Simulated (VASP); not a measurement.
# Hf3WSe2 (an interface model) in VASP: further runs, part 2 of 2

VASP 6.6.1.

## (3) Single point, PBEsol+D3(BJ)

The input, INCAR:

```
  PREC = Accurate
  ENCUT = 400
  EDIFF = 1E-6
  ISMEAR = 1
  SIGMA = 0.1
  LREAL = F
  LASPH = T
  NELM = 120
  ALGO = Normal
  ISIF = 2
  LWAVE = F
  LCHARG = F
  LDIPOL = T
  IDIPOL = 3
  DIPOL = 0.5 0.5 0.492
  GGA = PS
  IVDW = 12
  NBANDS = 37
  GGA_COMPAT = F
  NELMDL = -8
```

The input, KPOINTS:

```
regular mesh
0
Gamma
  12 12 1
```

The input, POSCAR:

```
Hf3WSe2
1.0
    3.2404358845      0.0000000000      0.0000000000
   -1.6202179422      2.8062997953      0.0000000000
    0.0000000000      0.0000000000     25.1902564754
Hf Se W
3 2 1
Direct
    0.6666666667      0.3333333333      0.2778852215
    0.3333333333      0.6666666667      0.3691671066
    0.6666666667      0.3333333333      0.4655499050
    0.3333333333      0.6666666667      0.5443347228
    0.3333333333      0.6666666667      0.6809666355
    0.6666666667      0.3333333333      0.6143643741
```

Potentials or basis: VASP PAW PBE potentials, release 64 (Hf_pv, Se, W_sv).

The run is started by

```sh
$ cat potpaw_PBE.64/Hf_pv/POTCAR potpaw_PBE.64/Se/POTCAR potpaw_PBE.64/W_sv/POTCAR > POTCAR
$ mpirun -np 1 vasp_std > vasp.out
```

OUTCAR:

```text
PREC = Accurate
   ENCUT = 400
   EDIFF = 1E-6
   ISMEAR = 1
   LREAL = F
   LASPH = T
   NELM = 120
   ISIF = 2
   GGA = PS
   IVDW = 12
   NELMDL = -8
 IVDW          = 12

 ion  position               nearest neighbor table
   1  0.667  0.333  0.278-   2 2.96   2 2.96   2 2.96
   2  0.333  0.667  0.369-   1 2.96   1 2.96   1 2.96   3 3.07   3 3.07   3 3.07
   3  0.667  0.333  0.466-   4 2.73   4 2.73   4 2.73   2 3.07   2 3.07   2 3.07
   4  0.333  0.667  0.544-   6 2.57   6 2.57   6 2.57   3 2.73   3 2.73   3 2.73
   5  0.333  0.667  0.681-   6 2.51   6 2.51   6 2.51
   6  0.667  0.333  0.614-   5 2.51   5 2.51   5 2.51   4 2.57   4 2.57   4 2.57

  LATTYP: Found a hexagonal cell.
 ALAT       =     3.2404358845
 C/A-ratio  =     7.7737247004

  Lattice vectors:

 A1 = (   3.2404358845,   0.0000000000,   0.0000000000)
 A2 = (  -1.6202179422,   2.8062997953,   0.0000000000)
 A3 = (   0.0000000000,   0.0000000000,  25.1902564754)

Analysis of symmetry for initial positions (statically):
=====================================================================
 Subroutine PRICEL returns:
 Original cell was already a primitive cell.

 Routine SETGRP: Setting up the symmetry group for a
 hexagonal supercell.

 Subroutine GETGRP returns: Found  6 space group operations
 (whereof  6 operations were pure point group operations)
 out of a pool of 24 trial point group operations.

The static configuration has the point symmetry C_3v.

Analysis of symmetry for dynamics (positions and initial velocities):
=====================================================================
 Subroutine PRICEL returns:
 Original cell was already a primitive cell.

 Routine SETGRP: Setting up the symmetry group for a
 hexagonal supercell.

 Subroutine GETGRP returns: Found  6 space group operations
 (whereof  6 operations were pure point group operations)
 out of a pool of 24 trial point group operations.

The dynamic configuration has the point symmetry C_3v.

 Subroutine INISYM returns: Found  6 space group operations
 (whereof  6 operations are pure point group operations),
 and found     1 'primitive' translations

----------------------------------------------------------------------------------------

                                     Primitive cell

  volume of cell :     229.0710

  direct lattice vectors                    reciprocal lattice vectors
     3.240435885  0.000000000  0.000000000     0.308600459  0.178170558  0.000000000
    -1.620217942  2.806299795  0.000000000     0.000000000  0.356341116  0.000000000
     0.000000000  0.000000000 25.190256475     0.000000000  0.000000000  0.039697889

  length of vectors
     3.240435885  3.240435884 25.190256475     0.356341116  0.356341116  0.039697889

  position of ions in fractional coordinates (direct lattice)
     0.666666667  0.333333333  0.277885222
     0.333333333  0.666666667  0.369167107
     0.666666667  0.333333333  0.465549905
     0.333333333  0.666666667  0.544334723
     0.333333333  0.666666667  0.680966635
     0.666666667  0.333333333  0.614364374

  ion indices of the primitive-cell ions
   primitive index   ion index
                 1           1
                 2           2
                 3           3
                 4           4
[... 50 lines left out ...]
   k-points           NKPTS =     19   k-points in BZ     NKDIM =     19   number of bands    NBANDS=     37
   number of dos      NEDOS =    301   number of ions     NIONS =      6
   total plane-waves  NPLWV =  96768
   dimension x,y,z NGX =    24 NGY =   24 NGZ =  168
   dimension x,y,z NGXF=    48 NGYF=   48 NGZF=  336
   ions per type =               3   2   1
   NGX,Y,Z   is equivalent  to a cutoff of  12.31, 12.31, 11.09 a.u.
   NGXF,Y,Z  is equivalent  to a cutoff of  24.63, 24.63, 22.17 a.u.
 SYSTEM =  unknown system
   PREC   = accura    normal or accurate (medium, high low for compatibility)
   ISTART =      0    job   : 0-new  1-cont  2-samecut
   ICHARG =      2    charge: 1-file 2-atom 10-const
   ISPIN  =      1    spin polarized calculation?
   LNONCOLLINEAR =      F non collinear calculations
   LSORBIT =      F    spin-orbit coupling
   LASPH  =      T    aspherical Exc in radial PAW
   ENCUT  =  400.0 eV  29.40 Ry    5.42 a.u.   5.28  5.28 41.08*2*pi/ulx,y,z
   NELM   =    120;   NELMIN=  2; NELMDL= -8     # of ELM steps
   EDIFF  = 0.1E-05   stopping-criterion for ELM
   LREAL  =      F    real-space projection
   EDIFFG = 0.1E-04   stopping-criterion for IOM
   NSW    =      0    number of steps for IOM
   IBRION =     -1    ionic relax: 0-MD 1-quasi-New 2-CG
   NFREE  =      0    steps in history (QN), initial steepest desc. (CG)
   ISIF   =      2    stress and relaxation
   ISYM   =      2    0-nonsym 1-usesym 2-fastsym
   POTIM  = 0.5000    time-step for ionic-motion
   TEBEG  =    0.0;   TEEND  =   0.0 temperature during run
   PSTRESS=    0.0 pullay stress
   NELECT =      56.0000    total number of electrons
   NUPDOWN=      -1.0000    fix difference up-down
   EMIN   =  10.00;   EMAX   =-10.00  energy-range for DOS
   EFERMI =   0.00;   METHOD = LEGACY
   ISMEAR =     1;   SIGMA  =   0.10  broadening in eV -4-tet -1-fermi 0-gaus
   EFERMI_NEDOS =   21; number of points for ismear=-14 and -15
   IALGO  =     38    algorithm
   IMIX   =      4    mixing-type and parameters
     AMIX     =   0.40;   BMIX     =  1.00
     AMIX_MAG =   1.60;   BMIX_MAG =  1.00
  volume/ion in A,a.u.               =      38.18       257.64
  Fermi-wavevector in a.u.,A,eV,Ry     =   1.023641  1.934400 14.256728  1.047840
  Thomas-Fermi vector in A             =   2.157385
   LORBIT       =      0    0 simple, 1 ext, 2 COOP (PROOUT), +10 PAW based schemes
   GGA     = PS    functional components
   LHFCALC =     F    Hartree Fock is set to
   AEXX    =    0.0000 exact exchange contribution
   IVDW    =    12    specifies the selected vdW correction
   LEPSILON=     F    determine dielectric tensor
   LRPA    =     F    only Hartree local field effects (RPA)
 non-spin polarized calculation
 Methfessel and Paxton  Order N= 1 SIGMA  =   0.10
  energy-cutoff  :      400.00
  volume of cell :      229.07
 maximum number of plane-waves:      4184
 NGX is ok and might be reduce to    24
   NGX = 11   NGY = 11   NGZ = 83

 dipolmoment           0.000000      0.000000      0.009297 electrons x Angstroem

 number of electron      56.0000008 magnetization

 dipolmoment           0.000000      0.000000     -0.031370 electrons x Angstroem

 Free energy of the ion-electron system (eV)
  ---------------------------------------------------
  ext. energy  EPLUGINS =         0.00000000
  ---------------------------------------------------
  free energy    TOTEN  =       -53.37628681 eV

  energy without entropy =      -53.37133396  energy(sigma->0) =      -53.37463586

 E-fermi :   1.4937     XC(G=0):  -6.5701

 val. band max:        1.4858647821   @ k =   0.3333   0.2500   0.0000
 cond. band min:       1.5045399225   @ k =   0.0000   0.0000   0.0000
 fundamental gap:      0.0186751404
 Fermi energy:         1.4936624703

 k-point     1 :       0.0000    0.0000    0.0000
  band No.  band energies     occupation
      1     -73.6600      2.00000
      2     -37.9961      2.00000
      3     -37.7535      2.00000
      4     -37.7535      2.00000
      5     -29.5492      2.00000
      6     -29.3712      2.00000
[... 749 lines left out ...]
     36       4.7295      0.00000
     37       4.7320      0.00000

------------------------ aborting loop because EDIFF is reached ----------------------------------------

 vacuum level on the upper side and lower side of the slab       (xc-potential included)        -0.310         0.299

 Edisp (eV)   -2.51334

 E8    (eV) :    -1.8290

  FORCE on cell =-STRESS in cart. coord.  units (eV):
  Direction    XX          YY          ZZ          XY          YZ          ZX
  --------------------------------------------------------------------------------------
  -------------------------------------------------------------------------------------
  Total      -3.47419    -3.47419    -0.06697    -0.00000     0.00000    -0.00000
  in kB     -24.29928   -24.29928    -0.46838    -0.00000     0.00000    -0.00000
  external pressure =      -16.36 kB  Pullay stress =        0.00 kB

 VOLUME and BASIS-vectors are now :
 -----------------------------------------------------------------------------
  energy-cutoff  :      400.00
  volume of cell :      229.07
      direct lattice vectors                 reciprocal lattice vectors
     3.240435885  0.000000000  0.000000000     0.308600459  0.178170558  0.000000000
    -1.620217942  2.806299795  0.000000000     0.000000000  0.356341116  0.000000000
     0.000000000  0.000000000 25.190256475     0.000000000  0.000000000  0.039697889

 POSITION                                       TOTAL-FORCE (eV/Angst)
 -----------------------------------------------------------------------------------
      1.62022      0.93543      7.00000         0.000000      0.000000      0.037548
     -0.00000      1.87087      9.29941        -0.000000     -0.000000     -0.027034
      1.62022      0.93543     11.72732        -0.000000     -0.000000      0.004891
     -0.00000      1.87087     13.71193        -0.000000     -0.000000     -0.076420
     -0.00000      1.87087     17.15372         0.000000      0.000000      0.053231
      1.62022      0.93543     15.47600         0.000000     -0.000000      0.007784
 -----------------------------------------------------------------------------------
    total drift:                               -0.000000      0.000000     -0.002034

  FREE ENERGIE OF THE ION-ELECTRON SYSTEM (eV)
  ---------------------------------------------------
  free  energy   TOTEN  =       -55.8896307505 eV

  energy  without entropy=      -55.8846778978  energy(sigma->0) =      -55.88797980

 vacuum level on the upper side and lower side of the slab         5.367         5.987
```

Wall time 13 min (1 thread of Intel Xeon 8481C, shared host); peak memory 0.37 GiB.

What came out:

```
Free energy                : -55.8896 eV
Largest force              : 0.076 eV/Å
Band gap on the k mesh     : zero (bands 28 and 29 overlap by 0.73 eV)
Dispersion energy per atom : -0.419 eV
```

Forces on the atoms (eV/Å):
```
Hf   0.000  0.000  0.038
Hf   0.000  0.000 -0.027
Hf   0.000  0.000  0.005
Se   0.000  0.000 -0.076
Se   0.000  0.000  0.053
W    0.000  0.000  0.008
```

Caveat: the PAW data sets were made with another functional, which shifts forces and pressure a little; spin-orbit coupling is left out, which moves the levels of the heavy elements.

The gap in the log of VASP goes by the Fermi energy; the results here count the filled bands.